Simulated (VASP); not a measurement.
# Ge2As (P6_3/mmc) in VASP: single point with PBE

Aim: the single point of Ge2As with PBE.

Everything below comes from runs of VASP 6.6.1. Logs are shortened: lines on timing, memory, paths and dates and some standing lists are left out, and cuts for length are marked.

## 1. The cell of the first run

The structure is hexagonal, space group P6_3/mmc (No. 194). The conventional cell has a = 4.947 Å, b = 4.947 Å, c = 5.548 Å, α = 90.00°, β = 90.00°, γ = 120.00°. Within 3.7 Å of Ge (site symmetry -6m2) lie 5 As at 2.77 to 2.86 Å and 6 Ge at 3.18 Å. Ge (site symmetry -3m) has 8 Ge at 2.77 to 3.18 Å and 6 As at 3.18 Å within 3.7 Å. Within 3.7 Å of As (site symmetry -6m2) lie 11 Ge at 2.77 to 3.18 Å.

The cell was generated, and may not be a known phase.

## 2. Single point, PBE

INCAR reads:

```
PREC = Accurate ; ENCUT = 500
EDIFF = 1E-6 ; ISMEAR = 0
SIGMA = 0.2 ; LREAL = F
LASPH = T ; NELM = 120
ALGO = Normal ; ISIF = 2
LWAVE = F ; LCHARG = F
GGA = PE ; NBANDS = 42
GGA_COMPAT = F
```

KPOINTS reads:

```
Automatic mesh
0
Gamma
  4 4 3
```

POSCAR reads:

```
Ge2As
1.0
    4.9474705156      0.0000000000      0.0000000000
   -2.4737352578      4.2846351510      0.0000000000
    0.0000000000      0.0000000000      5.5477564811
Ge As
4 2
Direct
    0.3333333333      0.6666666667      0.7500000000
    0.6666666667      0.3333333333      0.2500000000
    0.0000000000      0.0000000000      0.0000000000
    0.0000000000      0.0000000000      0.5000000000
    0.3333333333      0.6666666667      0.2500000000
    0.6666666667      0.3333333333      0.7500000000
```

Potentials or basis: VASP PAW PBE potentials, release 64 (Ge_d, As).

On the command line:

```bash
$ cat potpaw_PBE.64/Ge_d/POTCAR potpaw_PBE.64/As/POTCAR > POTCAR
$ mpirun -np 1 vasp_std > vasp.out
```

OUTCAR:

```text
PREC = Accurate
   ENCUT = 500
   EDIFF = 1E-6
   ISMEAR = 0
   LREAL = F
   LASPH = T
   NELM = 120
   ISIF = 2
   GGA = PE

 ion  position               nearest neighbor table
   1  0.333  0.667  0.750-   5 2.77   5 2.77   6 2.86   6 2.86   6 2.86
   2  0.667  0.333  0.250-   6 2.77   6 2.77   5 2.86   5 2.86   5 2.86
   3  0.000  0.000  0.000-   4 2.77   4 2.77
   4  0.000  0.000  0.500-   3 2.77   3 2.77
   5  0.333  0.667  0.250-   1 2.77   1 2.77   2 2.86   2 2.86   2 2.86
   6  0.667  0.333  0.750-   2 2.77   2 2.77   1 2.86   1 2.86   1 2.86

  LATTYP: Found a hexagonal cell.
 ALAT       =     4.9474705156
 C/A-ratio  =     1.1213318935

  Lattice vectors:

 A1 = (   4.9474705156,   0.0000000000,   0.0000000000)
 A2 = (  -2.4737352578,   4.2846351510,   0.0000000000)
 A3 = (   0.0000000000,   0.0000000000,   5.5477564811)

Analysis of symmetry for initial positions (statically):
=====================================================================
 Subroutine PRICEL returns:
 Original cell was already a primitive cell.

 Routine SETGRP: Setting up the symmetry group for a
 hexagonal supercell.

 Subroutine GETGRP returns: Found 24 space group operations
 (whereof 12 operations were pure point group operations)
 out of a pool of 24 trial point group operations.

The static configuration has the point symmetry D_3d.
 The point group associated with its full space group is D_6h.

Analysis of symmetry for dynamics (positions and initial velocities):
=====================================================================
 Subroutine PRICEL returns:
 Original cell was already a primitive cell.

 Routine SETGRP: Setting up the symmetry group for a
 hexagonal supercell.

 Subroutine GETGRP returns: Found 24 space group operations
 (whereof 12 operations were pure point group operations)
 out of a pool of 24 trial point group operations.

The dynamic configuration has the point symmetry D_3d.
 The point group associated with its full space group is D_6h.

 Subroutine INISYM returns: Found 24 space group operations
 (whereof 12 operations are pure point group operations),
 and found     1 'primitive' translations

----------------------------------------------------------------------------------------

                                     Primitive cell

  volume of cell :     117.6019

  direct lattice vectors                    reciprocal lattice vectors
     4.947470516  0.000000000  0.000000000     0.202123489  0.116696051  0.000000000
    -2.473735258  4.284635151  0.000000000     0.000000000  0.233392101  0.000000000
     0.000000000  0.000000000  5.547756481     0.000000000  0.000000000  0.180253045

  length of vectors
     4.947470516  4.947470516  5.547756481     0.233392101  0.233392101  0.180253045

  position of ions in fractional coordinates (direct lattice)
     0.333333333  0.666666667  0.750000000
     0.666666667  0.333333333  0.250000000
     0.000000000  0.000000000  0.000000000
     0.000000000  0.000000000  0.500000000
     0.333333333  0.666666667  0.250000000
     0.666666667  0.333333333  0.750000000

  ion indices of the primitive-cell ions
   primitive index   ion index
                 1           1
                 2           2
                 3           3
                 4           4
                 5           5
                 6           6

----------------------------------------------------------------------------------------

 KPOINTS: Automatic mesh

Automatic generation of k-mesh.
 Grid dimensions read from file:
 generate k-points for:    4    4    3

 Generating k-lattice:

  Cartesian coordinates                     Fractional coordinates (reciprocal lattice)
     0.050530872  0.029174013  0.000000000     0.250000000  0.000000000  0.000000000
     0.000000000  0.058348025  0.000000000     0.000000000  0.250000000  0.000000000
     0.000000000  0.000000000  0.060084348     0.000000000  0.000000000  0.333333333

  Length of vectors
     0.058348025  0.058348025  0.060084348

  Shift w.r.t. Gamma in fractional coordinates (k-lattice)
     0.000000000  0.000000000  0.000000000

 Subroutine IBZKPT returns following result:
 ===========================================

 Found      8 irreducible k-points:

 Following reciprocal coordinates:
            Coordinates               Weight
  0.000000  0.000000  0.000000      1.000000
  0.250000  0.000000  0.000000      6.000000
  0.500000  0.000000  0.000000      3.000000
  0.250000  0.250000  0.000000      6.000000
  0.000000  0.000000  0.333333      2.000000
  0.250000  0.000000  0.333333     12.000000
  0.500000  0.000000  0.333333      6.000000
  0.250000  0.250000  0.333333     12.000000
   k-points           NKPTS =      8   k-points in BZ     NKDIM =      8   number of bands    NBANDS=     42
   number of dos      NEDOS =    301   number of ions     NIONS =      6
   total plane-waves  NPLWV =  51840
   dimension x,y,z NGX =    36 NGY =   36 NGZ =   40
   dimension x,y,z NGXF=    72 NGYF=   72 NGZF=   80
   ions per type =               4   2
   NGX,Y,Z   is equivalent  to a cutoff of  12.10, 12.10, 11.99 a.u.
   NGXF,Y,Z  is equivalent  to a cutoff of  24.19, 24.19, 23.97 a.u.
 SYSTEM =  unknown system
   PREC   = accura    normal or accurate (medium, high low for compatibility)
   ISTART =      0    job   : 0-new  1-cont  2-samecut
   ICHARG =      2    charge: 1-file 2-atom 10-const
   ISPIN  =      1    spin polarized calculation?
   LNONCOLLINEAR =      F non collinear calculations
   LSORBIT =      F    spin-orbit coupling
   LASPH  =      T    aspherical Exc in radial PAW
   ENCUT  =  500.0 eV  36.75 Ry    6.06 a.u.   9.02  9.02 10.11*2*pi/ulx,y,z
   NELM   =    120;   NELMIN=  2; NELMDL= -5     # of ELM steps
   EDIFF  = 0.1E-05   stopping-criterion for ELM
   LREAL  =      F    real-space projection
   EDIFFG = 0.1E-04   stopping-criterion for IOM
   NSW    =      0    number of steps for IOM
   IBRION =     -1    ionic relax: 0-MD 1-quasi-New 2-CG
   NFREE  =      0    steps in history (QN), initial steepest desc. (CG)
   ISIF   =      2    stress and relaxation
   ISYM   =      2    0-nonsym 1-usesym 2-fastsym
   POTIM  = 0.5000    time-step for ionic-motion
   TEBEG  =    0.0;   TEEND  =   0.0 temperature during run
   PSTRESS=    0.0 pullay stress
   NELECT =      66.0000    total number of electrons
   NUPDOWN=      -1.0000    fix difference up-down
   EMIN   =  10.00;   EMAX   =-10.00  energy-range for DOS
   EFERMI =   0.00;   METHOD = LEGACY
   ISMEAR =     0;   SIGMA  =   0.20  broadening in eV -4-tet -1-fermi 0-gaus
   EFERMI_NEDOS =   21; number of points for ismear=-14 and -15
   IALGO  =     38    algorithm
   IMIX   =      4    mixing-type and parameters
     AMIX     =   0.40;   BMIX     =  1.00
     AMIX_MAG =   1.60;   BMIX_MAG =  1.00
  volume/ion in A,a.u.               =      19.60       132.27
  Fermi-wavevector in a.u.,A,eV,Ry     =   1.350365  2.551821 24.810046  1.823487
  Thomas-Fermi vector in A             =   2.477876
   LORBIT       =      0    0 simple, 1 ext, 2 COOP (PROOUT), +10 PAW based schemes
   GGA     = PE    functional components
   LHFCALC =     F    Hartree Fock is set to
   AEXX    =    0.0000 exact exchange contribution
   IVDW    =     0    specifies the selected vdW correction
   LEPSILON=     F    determine dielectric tensor
   LRPA    =     F    only Hartree local field effects (RPA)
 non-spin polarized calculation
 Gauss-broadening in eV      SIGMA  =   0.20
  energy-cutoff  :      500.00
  volume of cell :      117.60
 maximum number of plane-waves:      2994
   NGX = 19   NGY = 19   NGZ = 21

 number of electron      65.9999989 magnetization

 Free energy of the ion-electron system (eV)
  ---------------------------------------------------
  ext. energy  EPLUGINS =         0.00000000
  ---------------------------------------------------
  free energy    TOTEN  =       -25.34128807 eV

  energy without entropy =      -25.27950519  energy(sigma->0) =      -25.31039663

 E-fermi :   6.4500     XC(G=0): -10.9319

 val. band max:        6.4194242052   @ k =   0.5000   0.0000   0.0000
 cond. band min:       6.5071750656   @ k =   0.2500   0.2500   0.0000
 fundamental gap:      0.0877508604
 Fermi energy:         6.4500440722

 k-point     1 :       0.0000    0.0000    0.0000
  band No.  band energies     occupation
      1     -18.6321      2.00000
      2     -18.6061      2.00000
      3     -18.6061      2.00000
      4     -18.6030      2.00000
      5     -18.6030      2.00000
      6     -18.5907      2.00000
[... 34 lines left out ...]
     41      10.7733      0.00000
     42      11.1057      0.00000

 k-point     2 :       0.2500    0.0000    0.0000
  band No.  band energies     occupation
      1     -18.6318      2.00000
      2     -18.6072      2.00000
      3     -18.6069      2.00000
      4     -18.6015      2.00000
      5     -18.6004      2.00000
      6     -18.5895      2.00000
[... 34 lines left out ...]
     41      11.5053      0.00000
     42      11.9611      0.00000

 k-point     3 :       0.5000    0.0000    0.0000
  band No.  band energies     occupation
      1     -18.6314      2.00000
      2     -18.6084      2.00000
      3     -18.6078      2.00000
      4     -18.6000      2.00000
      5     -18.5979      2.00000
      6     -18.5881      2.00000
[... 34 lines left out ...]
     41      11.3384      0.00000
     42      12.4785      0.00000

 k-point     4 :       0.2500    0.2500    0.0000
  band No.  band energies     occupation
      1     -18.6315      2.00000
      2     -18.6083      2.00000
      3     -18.6079      2.00000
      4     -18.5995      2.00000
      5     -18.5984      2.00000
      6     -18.5880      2.00000
[... 34 lines left out ...]
     41      11.9768      0.00000
     42      12.3387      0.00000

 k-point     5 :       0.0000    0.0000    0.3333
  band No.  band energies     occupation
      1     -18.6052      2.00000
      2     -18.6052      2.00000
      3     -18.6036      2.00000
      4     -18.6036      2.00000
      5     -18.5898      2.00000
      6     -18.5748      2.00000
[... 34 lines left out ...]
     41      11.5352      0.00000
     42      12.4036      0.00000

 k-point     6 :       0.2500    0.0000    0.3333
  band No.  band energies     occupation
      1     -18.6057      2.00000
      2     -18.6053      2.00000
      3     -18.6029      2.00000
      4     -18.6021      2.00000
      5     -18.5896      2.00000
      6     -18.5735      2.00000
[... 34 lines left out ...]
     41      10.8066      0.00000
     42      11.2469      0.00000

 k-point     7 :       0.5000    0.0000    0.3333
  band No.  band energies     occupation
      1     -18.6062      2.00000
      2     -18.6054      2.00000
      3     -18.6021      2.00000
      4     -18.6004      2.00000
      5     -18.5895      2.00000
      6     -18.5721      2.00000
[... 34 lines left out ...]
     41      10.3012      0.00000
     42      10.7041      0.00000

 k-point     8 :       0.2500    0.2500    0.3333
  band No.  band energies     occupation
      1     -18.6061      2.00000
      2     -18.6057      2.00000
      3     -18.6015      2.00000
      4     -18.6007      2.00000
      5     -18.5895      2.00000
      6     -18.5722      2.00000
[... 34 lines left out ...]
     41      10.2039      0.00000
     42      10.5558      0.00000

------------------------ aborting loop because EDIFF is reached ----------------------------------------

  FORCE on cell =-STRESS in cart. coord.  units (eV):
  Direction    XX          YY          ZZ          XY          YZ          ZX
  --------------------------------------------------------------------------------------
  -------------------------------------------------------------------------------------
  Total        0.3194009      0.3194009      0.0010751      0.0000000      0.0000000      0.0000000
  in kB        4.3514332      4.3514332      0.0146463      0.0000000      0.0000000      0.0000000
  external PRESSURE =       2.9058375 kB  Pullay stress =       0.0000000 kB

 VOLUME and BASIS-vectors are now :
 -----------------------------------------------------------------------------
  energy-cutoff  :      500.00
  volume of cell :      117.60
      direct lattice vectors                 reciprocal lattice vectors
     4.947470516  0.000000000  0.000000000     0.202123489  0.116696051  0.000000000
    -2.473735258  4.284635151  0.000000000     0.000000000  0.233392101  0.000000000
     0.000000000  0.000000000  5.547756481     0.000000000  0.000000000  0.180253045

 POSITION                                       TOTAL-FORCE (eV/Angst)
 -----------------------------------------------------------------------------------
     -0.00000      2.85642      4.16082         0.000000      0.000000      0.000000
      2.47374      1.42821      1.38694        -0.000000     -0.000000      0.000000
      0.00000      0.00000      0.00000        -0.000000      0.000000      0.000000
      0.00000      0.00000      2.77388        -0.000000      0.000000      0.000000
     -0.00000      2.85642      1.38694        -0.000000     -0.000000      0.000000
      2.47374      1.42821      4.16082         0.000000      0.000000      0.000000
 -----------------------------------------------------------------------------------
    total drift:                               -0.000000      0.000000     -0.000000

  FREE ENERGIE OF THE ION-ELECTRON SYSTEM (eV)
  ---------------------------------------------------
  free  energy   TOTEN  =       -25.3412880718 eV

  energy  without entropy=      -25.2795051919  energy(sigma->0) =      -25.31039663
```

It took 40 s on 1 thread of Intel Xeon 8481C, shared host; peak memory 0.22 GiB.

Results:

```
Free energy            : -25.3413 eV
Pressure               : 0.3 GPa
Band gap on the k mesh : zero (bands 33 and 34 overlap by 1.79 eV)
```

Caveat: the k points lie up to 0.38 Å⁻¹ apart, too coarse for converged energies and pressures of a metal.

The gap in the log of VASP goes by the Fermi energy; the results here count the filled bands.